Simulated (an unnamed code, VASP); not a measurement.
## Ag2IBr in VASP and in the unnamed code

The input INCAR:

```
SYSTEM = Ag2IBr
PREC     = Accurate       ! precision mode
ENCUT    = 520            ! plane-wave cutoff, eV
EDIFF    = 1E-6           ! SCF threshold, eV
ISMEAR   = -1             ! smearing method
SIGMA    = 0.02           ! smearing width, eV
LREAL    = .False.        ! projectors in reciprocal space
LASPH    = .True.         ! aspherical terms in the spheres
NELM     = 80             ! most SCF steps
ALGO     = Normal         ! electronic algorithm
ISIF     = 2              ! what is computed and relaxed
LWAVE    = .False.        ! write WAVECAR
LCHARG   = .False.        ! write CHGCAR
GGA      = PE             ! functional
NBANDS   = 26             ! bands
```

File KPOINTS:

```
regular mesh
0
Gamma
  6 6 4
  0 0 0
```

Contents of POSCAR:

```
Ag2IBr
1.0
    4.2407944102      0.0000000000      0.0000000000
    0.0000000000      4.2407944102      0.0000000000
    0.0000000000      0.0000000000      5.9056367641
Br Ag I
1 2 1
Direct
    0.0000000000      0.0000000000      0.0000000000
    0.0000000000      0.0000000000      0.5000000000
    0.5000000000      0.5000000000      0.0000000000
    0.5000000000      0.5000000000      0.5000000000
```

Input for the unnamed code:

```yaml
crystal:
  lattice:
    - [4.2407944102, 0.0, 0.0]
    - [0.0, 4.2407944102, 0.0]
    - [0.0, 0.0, 5.9056367641]
  atoms:
    - { symbol: Br, position: [0.0, 0.0, 0.0] }
    - { symbol: Ag, position: [0.0, 0.0, 0.5] }
    - { symbol: I, position: [0.5, 0.5, 0.5] }
    - { symbol: Ag, position: [0.5, 0.5, 0.0] }
kpoints:
  mp_grid: { grid: [6, 6, 4] }
  band_path:
    path:
      - [[0.0, 0.0, 0.0], [7.558039819448e-85, 0.5, -9.909934540899e-35], [0.5, 0.5, -4.813396777008e-34], [0.0, 0.0, 0.0], [-1.419468697104e-51, -1.607117573125e-51, 0.5], [-1.419468697104e-51, 0.5, 0.5], [0.5, 0.5, 0.5], [-1.419468697104e-51, -1.607117573125e-51, 0.5]]
      - [[7.558039819448e-85, 0.5, -9.909934540899e-35], [-1.419468697104e-51, 0.5, 0.5]]
      - [[0.5, 0.5, -4.813396777008e-34], [0.5, 0.5, 0.5]]
    npoints: 10
hamiltonian:
  xc: pbe
scf:
  occupations: { method: fermi_dirac, width: 0.02 }
  n_extra_bands: 5
output:
  forces: true
  stress: true
  eigenvalues: true
  write_density: true
  write_potential: true
  elf: true
  volumetric_format: npy
```

Alike in both runs: task single point; functional PBE; k mesh 6 × 6 × 4; occupations fermi-dirac, width 0.02 eV; no spin polarisation.

|  | VASP | unnamed code |
| --- | --- | --- |
| version | VASP 6.6.1 | unnamed code |
| potentials or method | VASP PAW PBE potentials, release 64 (Br, Ag, I) | plane waves, PAW |
| plane-wave cutoff (eV) | 520 | 420 |
| valence electrons in the cell | 36 | 62 |

The unnamed code gave:

| Item | Value |
| --- | --- |
| pressure (GPa) | 0.9 |

What did VASP give for the same quantities?

Pressure (GPa): 0.8.

VASP's potentials hold 36 valence electrons a cell and the unnamed code's 62, so a difference there can come from the potentials and not from the codes.

Spin-orbit coupling is off throughout.

Run times:

|  | VASP | unnamed code |
| --- | --- | --- |
| wall time | not given | 13 s |
| run on | 1 core | 2 threads |
| processor | Intel Xeon Platinum 8375C (Ice Lake) | Arm Neoverse N1 |
| launch command | `mpirun -np 1 vasp_std > vasp.out` | `dft run input.yaml --threads 2 --pin off --max-ram 2211MiB --backend cpu --events-out ev --progress --plain --runs-dir out` |

Each run was timed once on a host shared with other jobs, which can slow it. A run may also have computed things that aren't shown. The unnamed code was a development build.
